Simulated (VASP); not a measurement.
# Si3GeO8 (C2/m) in VASP: relaxation of cell and atoms with PBEsol

Aim: the relaxation of cell and atoms of Si3GeO8 with PBEsol.

All numbers are computed with VASP 6.6.1; they aren't measurements. Logs are shortened: lines on timing, memory, paths and dates and some standing lists are left out, and cuts for length are marked.

## Step 1: The cell of the first run

It takes space group C2/m (No. 12, monoclinic). Conventional cell: a = 8.484 Å, b = 5.471 Å, c = 4.251 Å, α = 90.00°, β = 90.43°, γ = 90.00°. Si (site symmetry -1) has 6 O at 1.77 to 1.81 Å within 2.3 Å. Si (site symmetry 2/m) has 6 O at 1.76 to 1.84 Å within 2.3 Å. Ge (site symmetry 2/m) has 6 O at 1.86 to 1.90 Å within 2.5 Å. O (site symmetry m) has 2 Si at 1.77 Å and 1 Ge at 1.90 Å and 1 O at 2.29 Å within 2.3 Å. O (site symmetry m) has 3 Si at 1.80 to 1.84 Å and 1 O at 2.29 Å within 2.4 Å. O (site symmetry 1) has 2 Si at 1.76 to 1.81 Å and 1 Ge at 1.86 Å and 1 O at 2.37 Å within 2.4 Å.

## Step 2: Relaxation of cell and atoms, PBEsol

INCAR

```
  PREC = Accurate
  ENCUT = 600
  EDIFF = 1E-7
  ISMEAR = 0
  SIGMA = 0.02
  LREAL = F
  LASPH = T
  NELM = 120
  ALGO = Normal
  ISIF = 3
  LWAVE = F
  LCHARG = F
  GGA = PS
  IBRION = 2
  NSW = 100
  EDIFFG = -0.002
  GGA_COMPAT = F
  NELMIN = 4
```

KPOINTS

```
regular mesh
0
Gamma
  6 6 6
```

POSCAR

```
Si3GeO8
1.0
    4.2505999400      0.0158192221      0.0000000000
    0.0158192221      4.2420282847      2.7353451742
   -0.0158192221     -4.2420282847      2.7353451742
Si Ge O
3 1 8
Direct
    0.5000000000      0.0000000000      0.5000000000
    0.5000000000      0.5000000000      0.0000000000
    0.0000000000      0.0000000000      0.0000000000
    0.0000000000      0.5000000000      0.5000000000
    0.6787936993      0.3458763116      0.6541236884
    0.6996916009      0.8445626370      0.1554373630
    0.8015888482      0.3374990806      0.1390320207
    0.8015888482      0.8609679793      0.6625009194
    0.3003083991      0.1554373630      0.8445626370
    0.3212063007      0.6541236884      0.3458763116
    0.1984111518      0.1390320207      0.3374990806
    0.1984111518      0.6625009194      0.8609679793
```

Potentials or basis: VASP PAW PBE potentials, release 64 (Si, Ge_d, O).

Started as:

```
cat potpaw_PBE.64/Si/POTCAR potpaw_PBE.64/Ge_d/POTCAR potpaw_PBE.64/O/POTCAR > POTCAR
mpirun -np 1 vasp_std > vasp.out
```

OUTCAR:

```text
PREC = Accurate
   ENCUT = 600
   EDIFF = 1E-7
   ISMEAR = 0
   LREAL = F
   LASPH = T
   NELM = 120
   ISIF = 3
   GGA = PS
   IBRION = 2
   NSW = 100
   EDIFFG = -0.002
   NELMIN = 4

 ion  position               nearest neighbor table
   1  0.500  0.000  0.500-   5 1.77  10 1.77   9 1.80   6 1.80   8 1.81  11 1.81   2 2.74   2 2.74

   2  0.500  0.500  0.000-   5 1.77  10 1.77   9 1.80   6 1.80   7 1.81  12 1.81   1 2.74   1 2.74

   3  0.000  0.000  0.000-   7 1.76   8 1.76  11 1.76  12 1.76   6 1.84   9 1.84   4 2.74   4 2.74

   4  0.000  0.500  0.500-   7 1.86   8 1.86  11 1.86  12 1.86   5 1.90  10 1.90   3 2.74   3 2.74

   5  0.679  0.346  0.654-   2 1.77   1 1.77   4 1.90
   6  0.700  0.845  0.155-   1 1.80   2 1.80   3 1.84
   7  0.802  0.337  0.139-   3 1.76   2 1.81   4 1.86
   8  0.802  0.861  0.663-   3 1.76   1 1.81   4 1.86
   9  0.300  0.155  0.845-   1 1.80   2 1.80   3 1.84
  10  0.321  0.654  0.346-   2 1.77   1 1.77   4 1.90
  11  0.198  0.139  0.337-   3 1.76   1 1.81   4 1.86
  12  0.198  0.663  0.861-   3 1.76   2 1.81   4 1.86

  LATTYP: Found a base centered monoclinic cell.
 ALAT       =     8.4841155617
 B/A-ratio  =     0.6448156332
 C/A-ratio  =     0.5010103111
 COS(beta)  =    -0.0074507058

  Lattice vectors:

 A1 = (  -0.0158192221,  -4.2420282847,   2.7353451742)
 A2 = (  -0.0158192221,  -4.2420282847,  -2.7353451742)
 A3 = (   4.2505999400,   0.0158192221,   0.0000000000)

Analysis of symmetry for initial positions (statically):
=====================================================================
 Subroutine PRICEL returns:
 Original cell was already a primitive cell.

 Routine SETGRP: Setting up the symmetry group for a
 base centered monoclinic supercell.

 Subroutine GETGRP returns: Found  4 space group operations
 (whereof  4 operations were pure point group operations)
 out of a pool of  4 trial point group operations.

The static configuration has the point symmetry C_2h.

Analysis of symmetry for dynamics (positions and initial velocities):
=====================================================================
 Subroutine PRICEL returns:
 Original cell was already a primitive cell.

 Routine SETGRP: Setting up the symmetry group for a
 base centered monoclinic supercell.

 Subroutine GETGRP returns: Found  4 space group operations
 (whereof  4 operations were pure point group operations)
 out of a pool of  4 trial point group operations.

The dynamic configuration has the point symmetry C_2h.

 Subroutine INISYM returns: Found  4 space group operations
 (whereof  4 operations are pure point group operations),
 and found     1 'primitive' translations

----------------------------------------------------------------------------------------

                                     Primitive cell

  volume of cell :      98.6416

  direct lattice vectors                    reciprocal lattice vectors
     4.250599940  0.015819222  0.000000000     0.235264173 -0.000877339  0.000000000
     0.015819222  4.242028285  2.735345174    -0.000438669  0.117869780  0.182792287
    -0.015819222 -4.242028285  2.735345174     0.000438669 -0.117869780  0.182792287

  length of vectors
     4.250629377  5.047491202  5.047491202     0.235265809  0.217500569  0.217500569

  position of ions in fractional coordinates (direct lattice)
     0.500000000  1.000000000  0.500000000
     0.500000000  0.500000000  1.000000000
     0.000000000  0.000000000  0.000000000
     0.000000000  0.500000000  0.500000000
     0.678793699  0.345876312  0.654123688
     0.699691601  0.844562637  0.155437363
     0.801588848  0.337499081  0.139032021
     0.801588848  0.860967979  0.662500919
     0.300308399  0.155437363  0.844562637
     0.321206301  0.654123688  0.345876312
     0.198411152  0.139032021  0.337499081
     0.198411152  0.662500919  0.860967979

  ion indices of the primitive-cell ions
   primitive index   ion index
                 1           1
                 2           2
                 3           3
                 4           4
                 5           5
                 6           6
                 7           7
                 8           8
                 9           9
                10          10
                11          11
                12          12

----------------------------------------------------------------------------------------

 KPOINTS: regular mesh

Automatic generation of k-mesh.
 Grid dimensions read from file:
 generate k-points for:    6    6    6

 Generating k-lattice:

  Cartesian coordinates                     Fractional coordinates (reciprocal lattice)
     0.039210695 -0.000146223  0.000000000     0.166666667  0.000000000 -0.000000000
    -0.000073112  0.019644963  0.030465381     0.000000000  0.166666667 -0.000000000
     0.000073112 -0.019644963  0.030465381     0.000000000 -0.000000000  0.166666667

  Length of vectors
     0.039210968  0.036250095  0.036250095

  Shift w.r.t. Gamma in fractional coordinates (k-lattice)
     0.000000000  0.000000000  0.000000000

 Subroutine IBZKPT returns following result:
 ===========================================

 Found     68 irreducible k-points:

 Following reciprocal coordinates:
            Coordinates               Weight
  0.000000  0.000000  0.000000      1.000000
  0.166667  0.000000 -0.000000      2.000000
  0.333333 -0.000000  0.000000      2.000000
  0.500000 -0.000000  0.000000      1.000000
  0.000000  0.166667  0.000000      4.000000
  0.166667  0.166667  0.000000      4.000000
[... 16 lines left out ...]
  0.333333  0.166667  0.166667      4.000000
  0.500000  0.166667  0.166667      2.000000
 [... further k-points ...]
   k-points           NKPTS =     68   k-points in BZ     NKDIM =     68   number of bands    NBANDS=     44
   number of dos      NEDOS =    301   number of ions     NIONS =     12
   total plane-waves  NPLWV =  57600
   dimension x,y,z NGX =    36 NGY =   40 NGZ =   40
   dimension x,y,z NGXF=    72 NGYF=   80 NGZF=   80
   ions per type =               3   1   8
   NGX,Y,Z   is equivalent  to a cutoff of  14.08, 13.17, 13.17 a.u.
   NGXF,Y,Z  is equivalent  to a cutoff of  28.16, 26.35, 26.35 a.u.
 SYSTEM =  unknown system
   PREC   = accura    normal or accurate (medium, high low for compatibility)
   ISTART =      0    job   : 0-new  1-cont  2-samecut
   ICHARG =      2    charge: 1-file 2-atom 10-const
   ISPIN  =      1    spin polarized calculation?
   LNONCOLLINEAR =      F non collinear calculations
   LSORBIT =      F    spin-orbit coupling
   LASPH  =      T    aspherical Exc in radial PAW
   ENCUT  =  600.0 eV  44.10 Ry    6.64 a.u.   8.49 10.08 10.08*2*pi/ulx,y,z
   NELM   =    120;   NELMIN=  4; NELMDL= -5     # of ELM steps
   EDIFF  = 0.1E-06   stopping-criterion for ELM
   LREAL  =      F    real-space projection
   EDIFFG = -.2E-02   stopping-criterion for IOM
   NSW    =    100    number of steps for IOM
   IBRION =      2    ionic relax: 0-MD 1-quasi-New 2-CG
   NFREE  =      1    steps in history (QN), initial steepest desc. (CG)
   ISIF   =      3    stress and relaxation
   ISYM   =      2    0-nonsym 1-usesym 2-fastsym
   POTIM  = 0.5000    time-step for ionic-motion
   TEBEG  =    0.0;   TEEND  =   0.0 temperature during run
   PSTRESS=    0.0 pullay stress
   NELECT =      74.0000    total number of electrons
   NUPDOWN=      -1.0000    fix difference up-down
   EMIN   =  10.00;   EMAX   =-10.00  energy-range for DOS
   EFERMI =   0.00;   METHOD = LEGACY
   ISMEAR =     0;   SIGMA  =   0.02  broadening in eV -4-tet -1-fermi 0-gaus
   EFERMI_NEDOS =   21; number of points for ismear=-14 and -15
   IALGO  =     38    algorithm
   IMIX   =      4    mixing-type and parameters
     AMIX     =   0.40;   BMIX     =  1.00
     AMIX_MAG =   1.60;   BMIX_MAG =  1.00
  volume/ion in A,a.u.               =       8.22        55.47
  Fermi-wavevector in a.u.,A,eV,Ry     =   1.487529  2.811022 30.106189  2.212742
  Thomas-Fermi vector in A             =   2.600678
   LORBIT       =      0    0 simple, 1 ext, 2 COOP (PROOUT), +10 PAW based schemes
   GGA     = PS    functional components
   LHFCALC =     F    Hartree Fock is set to
   AEXX    =    0.0000 exact exchange contribution
   IVDW    =     0    specifies the selected vdW correction
   LEPSILON=     F    determine dielectric tensor
   LRPA    =     F    only Hartree local field effects (RPA)
 conjugate gradient relaxation of ions
 non-spin polarized calculation
 Gauss-broadening in eV      SIGMA  =   0.02
  energy-cutoff  :      600.00
  volume of cell :       98.64
 maximum number of plane-waves:      3310
 NGX is ok and might be reduce to    36
   NGX = 17   NGY = 21   NGZ = 21

--------------------------------------- Ionic step        1  -------------------------------------------

 number of electron      73.9999997 magnetization

 Free energy of the ion-electron system (eV)
  ---------------------------------------------------
  ext. energy  EPLUGINS =         0.00000000
  ---------------------------------------------------
  free energy    TOTEN  =       -93.90262717 eV

  energy without entropy =      -93.90262717  energy(sigma->0) =      -93.90262717

------------------------ aborting loop because EDIFF is reached ----------------------------------------

  FORCE on cell =-STRESS in cart. coord.  units (eV):
  Direction    XX          YY          ZZ          XY          YZ          ZX
  --------------------------------------------------------------------------------------
  -------------------------------------------------------------------------------------
  Total        0.1470897      0.1191794      0.1853861      0.0333884      0.0000000      0.0000000
  in kB        2.3890928      1.9357614      3.0111184      0.5423088      0.0000000      0.0000000
  external PRESSURE =       2.4453242 kB  Pullay stress =       0.0000000 kB
[... 119 lines left out ...]
  FREE ENERGIE OF THE ION-ELECTRON SYSTEM (eV)
  ---------------------------------------------------
  free  energy   TOTEN  =       -93.9027740286 eV

  energy  without entropy=      -93.9027740286  energy(sigma->0) =      -93.90277403

[... ionic steps 4 to 12 ...]

--------------------------------------- Ionic step       13  -------------------------------------------

 number of electron      73.9999998 magnetization

------------------------ aborting loop because EDIFF is reached ----------------------------------------
[... 87 lines left out ...]
--------------------------------------- Ionic step       15  -------------------------------------------

 number of electron      73.9999998 magnetization

 Free energy of the ion-electron system (eV)
  ---------------------------------------------------
  ext. energy  EPLUGINS =         0.00000000
  ---------------------------------------------------
  free energy    TOTEN  =       -93.90283377 eV

  energy without entropy =      -93.90283377  energy(sigma->0) =      -93.90283377

 E-fermi :   7.5639     XC(G=0): -12.4685

 val. band max:        7.3874543072   @ k =   0.0000   0.0000   0.0000
 cond. band min:      11.2525848685   @ k =   0.0000   0.0000   0.0000
 fundamental gap:      3.8651305612
 Fermi energy:         7.5639425669

 k-point     1 :       0.0000    0.0000    0.0000
  band No.  band energies     occupation
      1     -17.1305      2.00000
      2     -17.1249      2.00000
      3     -16.8657      2.00000
      4     -16.8333      2.00000
      5     -16.8166      2.00000
      6     -14.6987      2.00000
[... 1117 lines left out ...]
     43      17.3015      0.00000
     44      17.4429      0.00000

 [... further k-points ...]
[... 5 lines left out ...]
  --------------------------------------------------------------------------------------
  -------------------------------------------------------------------------------------
  Total        0.0023185     -0.0001697     -0.0130857     -0.0029584      0.0000000      0.0000000
  in kB        0.0376274     -0.0027541     -0.2123738     -0.0480124      0.0000000      0.0000000
  external PRESSURE =      -0.0591668 kB  Pullay stress =       0.0000000 kB
[... 27 lines left out ...]
  FREE ENERGIE OF THE ION-ELECTRON SYSTEM (eV)
  ---------------------------------------------------
  free  energy   TOTEN  =       -93.9028337699 eV

  energy  without entropy=      -93.9028337699  energy(sigma->0) =      -93.90283377

 reached required accuracy - stopping structural energy minimisation
```

Wall time 47 min (1 thread of Intel Xeon 8259CL, shared host); peak memory 0.44 GiB.

Results:

```yaml
Free_energy: -93.9028 eV
Relaxed_volume: 8.23 Å³/atom
Relaxed_cell: a = 4.253 Å, b = 5.048 Å, c = 5.048 Å, α = 114.35°, β = 90.37°, γ = 89.63°
Space_group_after_relaxing_to_0.1_Å: C2/m (No. 12)
Energy_gained_by_relaxing: 0.0 meV/atom
Ionic_steps: 15
Pressure_after_relaxing: 0.0 GPa
Band_gap_on_the_k_mesh: 3.87 eV
```

Step by step:
| step | energy change (eV) | largest force (eV/Å) | pressure (GPa) | volume (Å³) |
| --- | --- | --- | --- | --- |
| 1 | 0.0000 | 0.0458 | 0.24 | 98.64 |
| 2 | 0.0000 | 0.0301 | -0.33 | 98.82 |
| 3 | -0.0001 | 0.0204 | -0.06 | 98.74 |
| 4 | -0.0002 | 0.0076 | 0.03 | 98.72 |
| 5 | -0.0002 | 0.0074 | 0.02 | 98.72 |
| 6 | -0.0002 | 0.0047 | -0.01 | 98.72 |
| 7 | -0.0002 | 0.0051 | -0.01 | 98.72 |
| 8 | -0.0002 | 0.0037 | 0.00 | 98.72 |
| 9 | -0.0002 | 0.0051 | 0.03 | 98.72 |
| 10 | -0.0002 | 0.0054 | 0.01 | 98.72 |
| 11 | -0.0002 | 0.0058 | -0.02 | 98.73 |
| 12 | -0.0002 | 0.0050 | 0.00 | 98.73 |
| 13 | -0.0002 | 0.0031 | 0.01 | 98.72 |
| 14 | -0.0002 | 0.0035 | 0.01 | 98.72 |
| 15 | -0.0002 | 0.0014 | -0.01 | 98.72 |

Final structure:
```
Si Ge O
1.0
     4.25312    0.01635    0.00000
     0.01636    4.24151    2.73625
    -0.01636   -4.24151    2.73625
Si Ge O
3 1 8
Direct
  0.50000 0.00000 0.50000
  0.50000 0.50000 0.00000
  0.00000 0.00000 0.00000
  0.00000 0.50000 0.50000
  0.67865 0.34623 0.65377
  0.69919 0.84456 0.15544
  0.80193 0.33762 0.13887
  0.80193 0.86113 0.66238
  0.30081 0.15544 0.84456
  0.32135 0.65377 0.34623
  0.19807 0.13887 0.33762
  0.19807 0.66238 0.86113
```

Levels at points of the mesh, in eV from the valence-band top:
```tsv
k point	band 34	band 35	band 36	band 37	band 38	band 39	band 40	band 41
(0.00, 0.00, 0.00)	-1.65	-0.89	-0.87	0.00	3.87	5.92	7.61	7.68
(0.50, 0.00, 0.00)	-1.59	-1.41	-1.01	-0.97	4.69	6.66	7.02	7.36
(0.00, 0.50, 0.00)	-1.52	-1.41	-0.94	-0.70	5.52	7.26	8.84	9.43
(0.50, 0.50, 0.00)	-1.44	-1.40	-1.27	-1.14	5.57	7.81	8.01	8.03
(0.00, 0.50, 0.50)	-2.47	-2.17	-1.00	-0.99	5.27	7.02	8.07	8.26
(0.50, 0.50, 0.50)	-1.93	-1.77	-1.73	-1.64	5.07	6.85	8.41	8.63
```

Caveat: the PAW data sets were made with another functional, which shifts forces and pressure a little. A k mesh can miss the band edges.
